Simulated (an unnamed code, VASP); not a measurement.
## Mg5CdTe6: VASP beside the unnamed code

INCAR

```
SYSTEM = Mg5CdTe6
  ALGO = Normal
  EDIFF = 1E-6
  EDIFFG = -0.04
  ENCUT = 600
  GGA = PE
  IBRION = 2
  ISIF = 3
  ISMEAR = 0
  LASPH = .True.
  LCHARG = .False.
  LREAL = .False.
  LWAVE = .False.
  NELM = 80
  NSW = 90
  PREC = Accurate
  SIGMA = 0.1
```

Contents of KPOINTS:

```
k-points
0
Gamma
  4 4 1
  0 0 0
```

Contents of POSCAR:

```
Mg5CdTe6
1.0
    4.2091681900      0.0000000000      0.0000000000
    0.0000000000      4.2091681900      0.0000000000
    0.0000000000      0.0000000000     17.8579882200
Mg Cd Te
5 1 6
Direct
    0.0000000000      0.0000000000      0.6666666700
    0.5000000000      0.5000000000      0.8333333300
    0.5000000000      0.5000000000      0.1666666700
    0.0000000000      0.0000000000      0.3333333300
    0.5000000000      0.5000000000      0.5000000000
    0.0000000000      0.0000000000      0.0000000000
    0.5000000000      0.0000000000      0.7500000000
    0.0000000000      0.5000000000      0.9166666700
    0.5000000000      0.0000000000      0.0833333300
    0.0000000000      0.5000000000      0.2500000000
    0.5000000000      0.0000000000      0.4166666700
    0.0000000000      0.5000000000      0.5833333300
```

Input for the unnamed code:

```yaml
crystal:
  lattice:
    - [4.20916819, 0.0, 0.0]
    - [0.0, 4.20916819, 0.0]
    - [0.0, 0.0, 17.85798822]
  atoms:
    - { symbol: Mg, position: [0.0, 0.0, 0.66666667] }
    - { symbol: Mg, position: [0.5, 0.5, 0.83333333] }
    - { symbol: Mg, position: [0.5, 0.5, 0.16666667] }
    - { symbol: Mg, position: [0.0, 0.0, 0.33333333] }
    - { symbol: Mg, position: [0.5, 0.5, 0.5] }
    - { symbol: Cd, position: [0.0, 0.0, 0.0] }
    - { symbol: Te, position: [0.5, 0.0, 0.75] }
    - { symbol: Te, position: [0.0, 0.5, 0.91666667] }
    - { symbol: Te, position: [0.5, 0.0, 0.08333333] }
    - { symbol: Te, position: [0.0, 0.5, 0.25] }
    - { symbol: Te, position: [0.5, 0.0, 0.41666667] }
    - { symbol: Te, position: [0.0, 0.5, 0.58333333] }
basis:
  ecutwfc: 420
kpoints:
  mp_grid: { grid: [4, 4, 1] }
hamiltonian:
  xc: pbe
scf:
  occupations: { method: gaussian, width: 0.1 }
  lower_state_search: "off"
output:
  forces: true
  stress: true
  eigenvalues: true
relax:
  adjacent_minimum: "off"
  f_tol: 0.04
  max_steps: 70
  cell: { stress_tol: 0.4 }
```

Alike in both runs: task relaxation of cell and atoms; functional PBE; k mesh 4 × 4 × 1; occupations gaussian, width 0.1 eV; no spin polarisation.

|  | VASP | unnamed code |
| --- | --- | --- |
| version | VASP 6.6.1 | unnamed code |
| potentials or method | VASP PAW PBE potentials, release 64 (Mg, Cd, Te), cutoff 600 eV | scalar-relativistic, plane waves, PAW |
| valence electrons in the cell | 58 | 166 |

```tsv
	VASP	unnamed code	unnamed code less VASP
gap on the k mesh at the Fermi level, each at its own relaxed structure (eV)	1.90	1.93	+0.024
relaxed volume (Å³/atom)	34.77	34.52	-0.257
relaxed cell length with the largest relative difference (Å)	4.636	4.607	-0.0294
```

VASP's potentials hold 58 valence electrons a cell and the unnamed code's 166, so a difference there can come from the potentials and not from the codes.

Spin-orbit coupling is off throughout. Noted on VASP's run: the volume moved by over 15 %.

Run times:

- unnamed code: 162 s of wall time on 1 thread of an Intel Xeon at 2.5 GHz (Skylake/Cascade Lake), started by `dft run input.yaml --threads 1 --pin off --max-ram 2560MiB --backend cpu --events-out ev --progress --plain --runs-dir out`.

Each run was timed once on a host shared with other jobs, which can slow it. The unnamed code's time covers its whole relaxation, of 5 steps. The unnamed code was a development build. These times show the scale of the cost.
